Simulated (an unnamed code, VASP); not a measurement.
# Two plane-wave programs on BeZn3Te4

```
Be Zn Te
1.0
    -3.02502    3.02502    6.03793
     3.02502   -3.02502    6.03793
     3.02502    3.02502   -6.03793
Be Zn Te
1 3 4
Cartesian
  0.0000 0.0000 6.0379
  0.0000 0.0000 0.0000
  3.0250 0.0000 3.0190
  0.0000 3.0250 3.0190
  1.4239 1.4239 7.4765
  1.6011 1.6011 1.4386
  1.4239 -1.4239 4.5993
  -1.4239 1.4239 4.5993
```

Alike in both runs: functional PBE; k mesh 6 × 6 × 6; occupations gaussian, width 0.02 eV; no spin polarisation.

The unnamed code relaxed the structure, and its values are those at the end. VASP's run is a single point on that final structure, the one shown.

```csv
,VASP,unnamed code
version,VASP 6.6.1,unnamed code
potentials or method,"VASP PAW PBE potentials, release 64 (Be, Zn, Te), cutoff 520 eV","scalar-relativistic, plane waves, PAW"
valence electrons in the cell,62,102
```

The unnamed code gave:

| Quantity | Value |
| --- | --- |
| gap on the k mesh at the Fermi level (eV) | 1.61 |
| least direct gap on the mesh (eV) | 1.61 |
| pressure (GPa) | 0.0 |
| rms of the force components (eV/Å) | 0.003 |

What did VASP give for the same quantities?

gap on the k mesh at the Fermi level (eV): 1.61; least direct gap on the mesh (eV): 1.61; pressure (GPa): 0.1; rms of the force components (eV/Å): 0.003.

VASP's potentials hold 62 valence electrons a cell and the unnamed code's 102, so a difference there can come from the potentials and not from the codes.

Spin-orbit coupling is off throughout.

How long it took:

|  | unnamed code | VASP |
| --- | --- | --- |
| wall time | 169 s | not given |
| run on | 1 thread | 1 core |
| processor | Intel Xeon at 2.5 GHz (Skylake/Cascade Lake) | Intel Xeon 8259CL |
| launch command | `dft run input.yaml --threads 1 --pin off --max-ram 2560MiB --backend cpu --events-out ev --progress --plain --runs-dir out` | `mpirun -np 1 vasp_std > vasp.out` |

Each time is that of a single run on a host shared with other jobs, which can slow it. The unnamed code's time covers its whole relaxation, of 2 steps. The unnamed code was a development build.
